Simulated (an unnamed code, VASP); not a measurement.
**GaP: VASP beside the unnamed code**

Contents of INCAR:

```
SYSTEM = GaP
ALGO = Normal ; EDIFF = 1E-6
ENCUT = 500 ; GGA = PE
GGA_COMPAT = .FALSE. ; ISIF = 2
ISMEAR = 0 ; LASPH = .TRUE.
LCHARG = .FALSE. ; LREAL = .FALSE.
LWAVE = .FALSE. ; NBANDS = 16
NELM = 120 ; PREC = Accurate
SIGMA = 0.01
```

KPOINTS

```
k-points
0
G
  8 8 8
  0 0 0
```

The input POSCAR:

```
GaP
1.0
    0.0000000000      2.7254521083      2.7254521083
    2.7254521083      0.0000000000      2.7254521083
    2.7254521083      2.7254521083      0.0000000000
Ga P
1 1
Direct
    0.0000000000      0.0000000000      0.0000000000
    0.2500000000      0.2500000000      0.2500000000
```

Input for the unnamed code:

```yaml
crystal:
  lattice:
    - [0.0, 2.7254521083, 2.7254521083]
    - [2.7254521083, 0.0, 2.7254521083]
    - [2.7254521083, 2.7254521083, 0.0]
  atoms:
    - { symbol: Ga, position: [0.0, 0.0, 0.0] }
    - { symbol: P, position: [0.25, 0.25, 0.25] }
basis:
  ecutwfc: 420
kpoints:
  mp_grid: { grid: [8, 8, 8] }
  band_path:
    path:
      - [0.0, 0.0, 0.0]
      - [0.0, 0.0, 0.0]
      - [0.0, 0.0, 0.0]
      - [0.0, 0.0, 0.0]
      - [0.0, 0.0, 0.0]
      - [0.0, 0.0, 0.0]
      - [0.0, 0.0, 0.0]
      - [0.0, 0.0, 0.0]
      - [0.0, 0.0, 0.0]
      - [0.0, 0.0, 0.0]
      - [0.0, 0.0, 0.0]
      - [0.0, 0.0, 0.0]
      - [0.0, 0.0, 0.0]
      - [0.0, 0.0, 0.0]
      - [0.0, 0.0, 0.0]
      - [0.0, 0.0, 0.0]
      - [0.0, 0.0, 0.0]
      - [0.0, 0.0, 0.0]
      - [0.0, 0.0, 0.0]
      - [0.0, 0.0, 0.0]
      - [0.0, 0.0, 0.0]
      - [0.0, 0.0, 0.0]
      - [0.0, 0.0, 0.0]
      - [0.0, 0.0, 0.0]
      - [0.0, 0.0, 0.0]
      - [0.0, 0.0, 0.0]
      - [0.3, 0.3, 0.0]
      - [0.3166666667, 0.3166666667, 0.0]
      - [0.3333333333, 0.3333333333, 0.0]
      - [0.35, 0.35, 0.0]
      - [0.3666666667, 0.3666666667, 0.0]
      - [0.3833333333, 0.3833333333, 0.0]
      - [0.4, 0.4, 0.0]
      - [0.4166666667, 0.4166666667, 0.0]
      - [0.4333333333, 0.4333333333, 0.0]
      - [0.45, 0.45, 0.0]
      - [0.4666666667, 0.4666666667, 0.0]
      - [0.4833333333, 0.4833333333, 0.0]
      - [0.5, 0.5, 0.0]
      - [0.5, 0.5, 0.5]
      - [0.5, 0.5, 0.5]
      - [0.5, 0.5, 0.5]
      - [0.5, 0.5, 0.5]
      - [0.5, 0.5, 0.5]
      - [0.5, 0.5, 0.5]
      - [0.5, 0.5, 0.5]
      - [0.5, 0.5, 0.5]
      - [0.5, 0.5, 0.5]
      - [0.5, 0.5, 0.5]
      - [0.5, 0.5, 0.5]
      - [0.5, 0.5, 0.5]
      - [0.5, 0.5, 0.5]
    npoints: 1
hamiltonian:
  xc: pbe
  pseudopotentials: { kind: paw }
scf:
  occupations: { method: fixed }
  n_extra_bands: 5
output:
  eigenvalues: true
```

Alike in both runs: task single point; functional PBE; k mesh 8 × 8 × 8; no spin polarisation.

|  | VASP | unnamed code |
| --- | --- | --- |
| version | VASP 6.6.1 | unnamed code |
| potentials or method | VASP PAW PBE potentials, release 64 (Ga_d, P) | scalar-relativistic, plane waves, PAW |
| plane-wave cutoff (eV) | 500 | 420 |
| occupations | gaussian, width 0.01 eV | fixed |
| valence electrons in the cell | 18 | 18 |

```tsv
	VASP	unnamed code	unnamed code less VASP
gap on the k mesh at the Fermi level (eV)	1.64	1.64	0.000
least direct gap on the mesh (eV)	1.82	1.83	+0.002
```

Run times:

- unnamed code: 1.1 s of wall time on 4 threads of an AMD EPYC 7R43 (Zen 3), started by `dft run input.yaml --threads 4 --pin off --max-ram 8192MiB --backend cpu --events-out ev --progress --plain --runs-dir out`.

Each time is that of a single run on a shared host, so it is rough. A run may also have computed things that aren't shown. The unnamed code was a development build.
